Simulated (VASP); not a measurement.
Set up this calculation in VASP 6.6.1, as the native input.

```yaml
Task: single point
Functional: PBE
Potentials_or_basis: VASP PAW PBE potentials, release 64 (Si, Ge_d)
Cutoff: 410 eV
k_mesh: 12 × 12 × 1
Occupations: gaussian, width 0.1 eV
Spin: no spin polarisation
Dipole_correction: yes
Further_INCAR_settings: ALGO = Normal; EDIFF = 1e-06; NBANDS = 16; NELMDL = -8
```

The structure of SiGe lies in POSCAR:

```
SiGe
1.0
    3.9970000000      0.0000000000      0.0000000000
   -1.9985000000      3.4615035389      0.0000000000
    0.0000000000      0.0000000000     28.0000000000
Si Ge
1 1
Direct
    0.3333333333      0.6666666667      0.5076607143
    0.6666666667      0.3333333333      0.4923392857
```

These files were run (other wordings do the same):

INCAR

```
SYSTEM = SiGe
PREC = Accurate ; ENCUT = 410
EDIFF = 1E-6 ; ISMEAR = 0
SIGMA = 0.1 ; LREAL = .FALSE.
LASPH = .TRUE. ; NELM = 120
ALGO = Normal ; ISIF = 2
LWAVE = .FALSE. ; LCHARG = .FALSE.
LDIPOL = .TRUE. ; IDIPOL = 3
DIPOL = 0.5 0.5 0.500 ; GGA = PE
NBANDS = 16 ; GGA_COMPAT = .FALSE.
NELMDL = -8
```

KPOINTS

```
regular mesh
0
G
  12 12 1
  0 0 0
```

Potentials or basis: VASP PAW PBE potentials, release 64 (Si, Ge_d).

The run is started by

```bash
$ cat potpaw_PBE.64/Si/POTCAR potpaw_PBE.64/Ge_d/POTCAR > POTCAR
$ mpirun -np 1 vasp_std > vasp.out
```

It gave:

```json
{"Largest force": "0.238 eV/Å", "Band gap on the k mesh": "0.01 eV"}
```

Caveat: semilocal functionals underestimate gaps, and a narrow one can read as zero.

It took 4 min on 1 thread of AMD EPYC (Zen 3), on a shared host, peak memory 0.38 GiB.
